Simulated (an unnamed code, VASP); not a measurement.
ZnSe in VASP and in the unnamed code

```xyz
4
Lattice="4.0654 0.0000 0.0000 -2.0327 3.5207 0.0000 0.0000 0.0000 18.0125" Properties=species:S:1:pos:R:3 pbc="T T T"
Zn    0.0000    2.3472    4.7562
Zn    2.0327    1.1736    8.8825
Se    2.0327    1.1736    4.5000
Se    0.0000    2.3472    8.6262
```

Alike in both runs: task single point; functional PBE; dispersion D3(BJ); k mesh 9 × 9 × 1; occupations gaussian, width 0.05 eV; no spin polarisation.

|  | VASP | unnamed code |
| --- | --- | --- |
| version | VASP 6.6.1 | unnamed code |
| potentials or method | VASP PAW PBE potentials, release 64 (Zn, Se), cutoff 400 eV | scalar-relativistic, plane waves, PAW |
| valence electrons in the cell | 36 | 56 |

```tsv
	VASP	unnamed code	unnamed code less VASP
gap on the k mesh at the Fermi level (eV)	1.23	1.23	-0.002
least direct gap on the mesh (eV)	1.23	1.23	-0.002
rms of the force components (eV/Å)	0.058	0.057	-0.0006
```

VASP's potentials hold 36 valence electrons a cell and the unnamed code's 56, so a difference there can come from the potentials and not from the codes.

Run times:

- unnamed code: 13 s of wall time on 1 thread of an Arm Neoverse V2, started by `dft run input.yaml --threads 1 --pin off --max-ram 3072MiB --backend cpu --events-out ev --progress --plain --runs-dir out`.

Each run was timed once on a shared host, so it is rough. A time includes anything else that the run computed. The unnamed code was a development build. These times show the scale of the cost.
